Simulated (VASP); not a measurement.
# ZnSe (R3m) in VASP: single point with HSE06

Aim: the single point of ZnSe with HSE06.

Program: VASP 6.6.1. These are calculated values, not measurements. Logs are shortened: lines on timing, memory, paths and dates and some standing lists are left out, and cuts for length are marked.

### 1 The cell of the first run

The structure is trigonal, space group R3m (No. 160). Conventional cell: a = 4.126 Å, b = 4.126 Å, c = 9.633 Å, α = 90.00°, β = 90.00°, γ = 120.00°. Within 3.2 Å of Zn (site symmetry 3m) lie 4 Se at 2.46 to 2.50 Å. Se (site symmetry 3m) has 4 Zn at 2.46 to 2.50 Å within 3.2 Å.

### 2 Single point, HSE06 (epitaxial 111 strain +3.0%)

The input, POSCAR:

```
ZnSe
1.0
   -0.0910559573      2.8263373476      2.8263373476
    2.8263373476     -0.0910559573      2.8263373476
    2.8263373476      2.8263373476     -0.0910559573
Zn Se
1 1
Direct
   -0.0025818973     -0.0025818973     -0.0025818973
    0.2525818973      0.2525818973      0.2525818973
```

The input, INCAR.step1:

```
SYSTEM = ZnSe
ALGO = Normal
EDIFF = 1E-5
ENCUT = 520
GGA = PE
ISIF = 2
ISMEAR = 0
KPAR = 4
LASPH = .TRUE.
LCHARG = .FALSE.
LREAL = .FALSE.
LWAVE = .TRUE.
NBANDS = 16
NELM = 60
PREC = Accurate
SIGMA = 0.01
```

The input, INCAR.step2:

```
SYSTEM = ZnSe
ALGO = Normal
EDIFF = 1E-6
ENCUT = 520
GGA = PE
HFSCREEN = 0.2079
ISIF = 2
ISMEAR = 0
ISTART = 1
KPAR = 4
LASPH = .TRUE.
LCHARG = .FALSE.
LHFCALC = .TRUE.
LREAL = .FALSE.
LWAVE = .FALSE.
NBANDS = 16
NELM = 60
PREC = Accurate
PRECFOCK = Normal
SIGMA = 0.01
```

The input, KPOINTS:

```
k-points
0
G
  6 6 6
  0 0 0
```

Potentials or basis: VASP PAW PBE potentials, release 64 (Zn, Se).

On the command line:

```console
cat potpaw_PBE.64/Zn/POTCAR potpaw_PBE.64/Se/POTCAR > POTCAR
cp INCAR.step1 INCAR
mpirun -np 4 vasp_std > vasp.out
cp INCAR.step2 INCAR
mpirun -np 4 vasp_std > vasp.out
```

OUTCAR:

```text
SYSTEM = ZnSe
   EDIFF = 1E-6
   ENCUT = 520
   GGA = PE
   HFSCREEN = 0.2079
   ISIF = 2
   ISMEAR = 0
   ISTART = 1
   LASPH = .TRUE.
   LHFCALC = .TRUE.
   LREAL = .FALSE.
   NELM = 60
   PREC = Accurate
   PRECFOCK = Normal

 ion  position               nearest neighbor table
   1  0.997  0.997  0.997-   2 2.46   2 2.50   2 2.50   2 2.50
   2  0.253  0.253  0.253-   1 2.46   1 2.50   1 2.50   1 2.50

  LATTYP: Found a trigonal (rhomboedric) cell.
 ALAT       =     3.9980816390
 COS(alpha) =     0.4675404167

  Lattice vectors:

 A1 = (  -0.0910559573,   2.8263373476,   2.8263373476)
 A2 = (   2.8263373476,  -0.0910559573,   2.8263373476)
 A3 = (   2.8263373476,   2.8263373476,  -0.0910559573)

Analysis of symmetry for initial positions (statically):
=====================================================================
 Subroutine PRICEL returns:
 Original cell was already a primitive cell.

 Routine SETGRP: Setting up the symmetry group for a
 trigonal (rhombohedral) supercell.

 Subroutine GETGRP returns: Found  6 space group operations
 (whereof  6 operations were pure point group operations)
 out of a pool of 12 trial point group operations.

The static configuration has the point symmetry C_3v.

Analysis of symmetry for dynamics (positions and initial velocities):
=====================================================================
 Subroutine PRICEL returns:
 Original cell was already a primitive cell.

 Routine SETGRP: Setting up the symmetry group for a
 trigonal (rhombohedral) supercell.

 Subroutine GETGRP returns: Found  6 space group operations
 (whereof  6 operations were pure point group operations)
 out of a pool of 12 trial point group operations.

The dynamic configuration has the point symmetry C_3v.

 Subroutine INISYM returns: Found  6 space group operations
 (whereof  6 operations are pure point group operations),
 and found     1 'primitive' translations

----------------------------------------------------------------------------------------

                                     Primitive cell

  volume of cell :      47.3360

  direct lattice vectors                    reciprocal lattice vectors
    -0.091055957  2.826337348  2.826337348    -0.168579909  0.174191838  0.174191838
     2.826337348 -0.091055957  2.826337348     0.174191838 -0.168579909  0.174191838
     2.826337348  2.826337348 -0.091055957     0.174191838  0.174191838 -0.168579909

  length of vectors
     3.998081639  3.998081639  3.998081639     0.298504235  0.298504235  0.298504235

  position of ions in fractional coordinates (direct lattice)
     0.997418103  0.997418103  0.997418103
     0.252581897  0.252581897  0.252581897

  ion indices of the primitive-cell ions
   primitive index   ion index
                 1           1
                 2           2

----------------------------------------------------------------------------------------

 KPOINTS: k-points

Automatic generation of k-mesh.
 Grid dimensions read from file:
 generate k-points for:    6    6    6

 Generating k-lattice:

  Cartesian coordinates                     Fractional coordinates (reciprocal lattice)
    -0.028096652  0.029031973  0.029031973     0.166666667  0.000000000  0.000000000
     0.029031973 -0.028096652  0.029031973     0.000000000  0.166666667  0.000000000
     0.029031973  0.029031973 -0.028096652     0.000000000  0.000000000  0.166666667

  Length of vectors
     0.049750706  0.049750706  0.049750706

  Shift w.r.t. Gamma in fractional coordinates (k-lattice)
     0.000000000  0.000000000  0.000000000

 Subroutine IBZKPT returns following result:
 ===========================================

 Found     32 irreducible k-points:

 Following reciprocal coordinates:
            Coordinates               Weight
  0.000000  0.000000  0.000000      1.000000
  0.166667 -0.000000 -0.000000      6.000000
  0.333333 -0.000000 -0.000000      6.000000
  0.500000  0.000000 -0.000000      3.000000
  0.166667  0.166667 -0.000000      6.000000
  0.333333  0.166667 -0.000000     12.000000
[... 16 lines left out ...]
  0.500000  0.500000  0.166667      6.000000
 -0.333333  0.500000  0.166667     12.000000
 [... further k-points ...]
   k-points           NKPTS =     32   k-points in BZ     NKDIM =    216   number of bands    NBANDS=     16
   number of dos      NEDOS =    301   number of ions     NIONS =      2
   total plane-waves  NPLWV =  27000
   dimension x,y,z NGX =    30 NGY =   30 NGZ =   30
   dimension x,y,z NGXF=    60 NGYF=   60 NGZF=   60
   ions per type =               1   1
   NGX,Y,Z   is equivalent  to a cutoff of  12.47, 12.47, 12.47 a.u.
   NGXF,Y,Z  is equivalent  to a cutoff of  24.95, 24.95, 24.95 a.u.
 SYSTEM =  ZnSe
   PREC   = accura    normal or accurate (medium, high low for compatibility)
   ISTART =      1    job   : 0-new  1-cont  2-samecut
   ICHARG =      0    charge: 1-file 2-atom 10-const
   ISPIN  =      1    spin polarized calculation?
   LNONCOLLINEAR =      F non collinear calculations
   LSORBIT =      F    spin-orbit coupling
   LASPH  =      T    aspherical Exc in radial PAW
   ENCUT  =  520.0 eV  38.22 Ry    6.18 a.u.   7.43  7.43  7.43*2*pi/ulx,y,z
   NELM   =     60;   NELMIN=  2; NELMDL=  0     # of ELM steps
   EDIFF  = 0.1E-05   stopping-criterion for ELM
   LREAL  =      F    real-space projection
   EDIFFG = 0.1E-04   stopping-criterion for IOM
   NSW    =      0    number of steps for IOM
   IBRION =     -1    ionic relax: 0-MD 1-quasi-New 2-CG
   NFREE  =      0    steps in history (QN), initial steepest desc. (CG)
   ISIF   =      2    stress and relaxation
   ISYM   =      3    0-nonsym 1-usesym 2-fastsym
   POTIM  = 0.5000    time-step for ionic-motion
   TEBEG  =    0.0;   TEEND  =   0.0 temperature during run
   PSTRESS=    0.0 pullay stress
   NELECT =      18.0000    total number of electrons
   NUPDOWN=      -1.0000    fix difference up-down
   EMIN   =  10.00;   EMAX   =-10.00  energy-range for DOS
   EFERMI =   0.00;   METHOD = LEGACY
   ISMEAR =     0;   SIGMA  =   0.01  broadening in eV -4-tet -1-fermi 0-gaus
   EFERMI_NEDOS =   21; number of points for ismear=-14 and -15
   IALGO  =     38    algorithm
   IMIX   =      1    mixing-type and parameters
     AMIX     =   0.40;   BMIX     =  1.00
     AMIX_MAG =   1.60;   BMIX_MAG =  1.00
  volume/ion in A,a.u.               =      23.67       159.72
  Fermi-wavevector in a.u.,A,eV,Ry     =   1.186047  2.241304 19.139421  1.406708
  Thomas-Fermi vector in A             =   2.322228
   LORBIT       =      0    0 simple, 1 ext, 2 COOP (PROOUT), +10 PAW based schemes
   GGA     = PE    functional components
   LHFCALC =     T    Hartree Fock is set to
   PRECFOCK=normal    Normal, Fast or Accurate (Low or Medium for compatibility)
   ENCUT4O =  -1.0   cutoff for four orbital integrals eV
   NKREDX  =     1    reduce k-point grid by
   NKREDY  =     1    reduce k-point grid by
   NKREDZ  =     1    reduce k-point grid by
   AEXX    =    0.2500 exact exchange contribution
   HFSCREEN=    0.2079 screening length (either q_TF or 0.3 A-1)
   HFSCREENC=   0.2079 screening length for correlation (either q_TF or 0.3 A-1)
   ENCUTFOCK=  -1.0 apply spherical cutoff to Coloumb kernel
   IVDW    =     0    specifies the selected vdW correction
   LEPSILON=     F    determine dielectric tensor
   LRPA    =     F    only Hartree local field effects (RPA)
 non-spin polarized calculation
 Gauss-broadening in eV      SIGMA  =   0.01
  energy-cutoff  :      520.00
  volume of cell :       47.34
 maximum number of plane-waves:      1301
 NGX is ok and might be reduce to    30
  NGX = 24; NGY = 24; NGZ = 24

 number of electron      18.0000007 magnetization

 Free energy of the ion-electron system (eV)
  ---------------------------------------------------
  ext. energy  EPLUGINS =         0.00000000
  ---------------------------------------------------
  free energy    TOTEN  =        -7.40748158 eV

  energy without entropy =       -7.40748158  energy(sigma->0) =       -7.40748158

 E-fermi :   0.9185     XC(G=0):  -7.5986

 val. band max:        0.7957929299   @ k =   0.0000   0.0000   0.0000
 cond. band min:       2.8398378408   @ k =   0.0000   0.0000   0.0000
 fundamental gap:      2.0440449109
 Fermi energy:         0.9184550857

 k-point     1 :       0.0000    0.0000    0.0000
  band No.  band energies     occupation
      1     -13.4740      2.00000
      2      -7.4252      2.00000
      3      -7.4252      2.00000
      4      -7.4193      2.00000
      5      -7.1282      2.00000
      6      -7.1282      2.00000
[... 8 lines left out ...]
     15      13.2539      0.00000
     16      13.2539      0.00000

 k-point     2 :       0.1667   -0.0000   -0.0000
  band No.  band energies     occupation
      1     -13.3018      2.00000
      2      -7.4031      2.00000
      3      -7.4026      2.00000
      4      -7.3810      2.00000
      5      -7.1306      2.00000
      6      -7.1282      2.00000
[... 8 lines left out ...]
     15      12.3811      0.00000
     16      12.8962      0.00000

 k-point     3 :       0.3333   -0.0000   -0.0000
  band No.  band energies     occupation
      1     -12.9207      2.00000
      2      -7.3673      2.00000
      3      -7.3647      2.00000
      4      -7.1990      2.00000
      5      -7.1282      2.00000
      6      -7.1196      2.00000
[... 8 lines left out ...]
     15      12.5089      0.00000
     16      13.2396      0.00000

 k-point     4 :       0.5000    0.0000   -0.0000
  band No.  band energies     occupation
      1     -12.7071      2.00000
      2      -7.3541      2.00000
      3      -7.3495      2.00000
      4      -7.1220      2.00000
      5      -7.1129      2.00000
      6      -6.9704      2.00000
[... 8 lines left out ...]
     15      14.4387      0.00000
     16      14.9516      0.00000
[... 324 lines left out ...]
 k-point    22 :      -0.1667    0.3333    0.1667
  band No.  band energies     occupation
      1     -12.6526      2.00000
      2      -7.3261      2.00000
      3      -7.3041      2.00000
      4      -7.1968      2.00000
      5      -7.1147      2.00000
      6      -7.0271      2.00000
[... 8 lines left out ...]
     15      14.4735      0.00000
     16      15.8645      0.00000

 k-point    23 :       0.5000    0.5000    0.1667
  band No.  band energies     occupation
      1     -12.4672      2.00000
      2      -7.3110      2.00000
      3      -7.2506      2.00000
      4      -7.2229      2.00000
      5      -7.0987      2.00000
      6      -6.9256      2.00000
[... 8 lines left out ...]
     15      15.6650      0.00000
     16      16.4322      0.00000

 k-point    24 :      -0.3333    0.5000    0.1667
  band No.  band energies     occupation
      1     -12.4130      2.00000
      2      -7.3006      2.00000
      3      -7.2593      2.00000
      4      -7.1865      2.00000
      5      -7.1140      2.00000
      6      -6.8462      2.00000
[... 8 lines left out ...]
     15      15.4422      0.00000
     16      15.9774      0.00000

 [... further k-points ...]

------------------------ aborting loop because EDIFF is reached ----------------------------------------

  FORCE on cell =-STRESS in cart. coord.  units (eV):
  Direction    XX          YY          ZZ          XY          YZ          ZX
  --------------------------------------------------------------------------------------
  -------------------------------------------------------------------------------------
  Total       -0.3825524     -0.3825524     -0.3825524      0.3582039      0.3582039      0.3582039
  in kB      -12.9482292    -12.9482292    -12.9482292     12.1241073     12.1241073     12.1241073
  external PRESSURE =     -12.9482292 kB  Pullay stress =       0.0000000 kB

 VOLUME and BASIS-vectors are now :
 -----------------------------------------------------------------------------
  energy-cutoff  :      520.00
  volume of cell :       47.34
      direct lattice vectors                 reciprocal lattice vectors
    -0.091055957  2.826337348  2.826337348    -0.168579909  0.174191838  0.174191838
     2.826337348 -0.091055957  2.826337348     0.174191838 -0.168579909  0.174191838
     2.826337348  2.826337348 -0.091055957     0.174191838  0.174191838 -0.168579909

 POSITION                                       TOTAL-FORCE (eV/Angst)
 -----------------------------------------------------------------------------------
      5.54726      5.54726      5.54726        -0.002687     -0.002687     -0.002687
      1.40476      1.40476      1.40476         0.002687      0.002687      0.002687
 -----------------------------------------------------------------------------------
    total drift:                                0.000033      0.000029      0.000096

  FREE ENERGIE OF THE ION-ELECTRON SYSTEM (eV)
  ---------------------------------------------------
  free  energy   TOTEN  =        -7.4074815801 eV

  energy  without entropy=       -7.4074815801  energy(sigma->0) =       -7.40748158
```

Run time: 21 min. Hardware: 4 MPI ranks of Intel Xeon Platinum 8259CL at 2.50GHz (Skylake/Cascade Lake), shared host; peak memory 0.29 GiB.

What came out:

| Item | Value |
| --- | --- |
| Free energy | -7.4075 eV |
| Pressure | -1.3 GPa |
| Largest force | 0.005 eV/Å |
| Band gap on the k mesh | 2.04 eV |

Forces on the atoms (eV/Å):
```
Zn  -0.003 -0.003 -0.003
Se   0.003  0.003  0.003
```

Caveat: the cell differs from its parent crystal (epitaxial 111 strain +3.0%); the PAW data sets were made with another functional, which shifts forces and pressure a little.
